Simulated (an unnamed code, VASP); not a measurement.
Al2Cu in VASP and in the unnamed code

File INCAR:

```
PREC = Accurate
ENCUT = 520
EDIFF = 1E-6
ISMEAR = -1
SIGMA = 0.05
LREAL = False
LASPH = True
NELM = 100
ALGO = Fast
ISIF = 2
LWAVE = False
LCHARG = False
GGA = PE
NBANDS = 16
```

File KPOINTS:

```
Automatic mesh
0
Gamma
  10 10 14
```

File POSCAR:

```
Al2Cu
1.0
    4.1051820000      0.0000000000      0.0000000000
    0.0000000000      4.1051820000      0.0000000000
    0.0000000000      0.0000000000      2.8913130000
Al Cu
2 1
Direct
    0.5000000000      0.0000000000      0.5000000000
    0.0000000000      0.5000000000      0.5000000000
    0.0000000000      0.0000000000      0.0000000000
```

Input for the unnamed code:

```yaml
crystal:
  lattice:
    - [4.105182, 0.0, 0.0]
    - [0.0, 4.105182, 0.0]
    - [0.0, 0.0, 2.891313]
  atoms:
    - { symbol: Al, position: [0.5, 0.0, 0.5] }
    - { symbol: Al, position: [0.0, 0.5, 0.5] }
    - { symbol: Cu, position: [0.0, 0.0, 0.0] }
basis:
  ecutwfc: 420
kpoints:
  mp_grid: { grid: [10, 10, 14] }
hamiltonian:
  xc: pbe
scf:
  occupations: { method: fermi_dirac, width: 0.05 }
output:
  forces: true
  stress: true
  eigenvalues: true
```

Alike in both runs: task single point; functional PBE; k mesh 10 × 10 × 14; occupations fermi-dirac, width 0.05 eV; no spin polarisation.

|  | VASP | unnamed code |
| --- | --- | --- |
| version | VASP 6.6.1 | unnamed code |
| potentials or method | VASP PAW PBE potentials, release 64 (Al, Cu) | scalar-relativistic, plane waves, PAW |
| plane-wave cutoff (eV) | 520 | 420 |
| valence electrons in the cell | 17 | 25 |

|  | VASP | unnamed code | unnamed code less VASP |
| --- | --- | --- | --- |
| gap on the k mesh at the Fermi level (eV) | none | none | - |
| pressure (GPa) | 0.6 | 0.5 | -0.06 |
| traceless stress, the component that is largest in VASP (GPa) | -0.34 | -0.36 | -0.023 |

A gap of «none» marks a metal or a gap that the smearing closes. VASP's potentials hold 17 valence electrons a cell and the unnamed code's 25, so a difference there can come from the potentials and not from the codes.

Run times:

|  | VASP | unnamed code |
| --- | --- | --- |
| wall time | not given | 15 s |
| run on | 1 core | 1 thread |
| processor | Intel Xeon 6975P-C (Granite Rapids) | AMD EPYC (Zen 3) |
| launch command | `mpirun -np 1 vasp_std > vasp.out` | `dft run input.yaml --threads 1 --pin off --max-ram 2560MiB --backend cpu --events-out ev --progress --plain --runs-dir out` |

Each time is that of a single run on a host shared with other jobs, which can slow it. A run may also have computed things that aren't shown. The unnamed code was a development build.
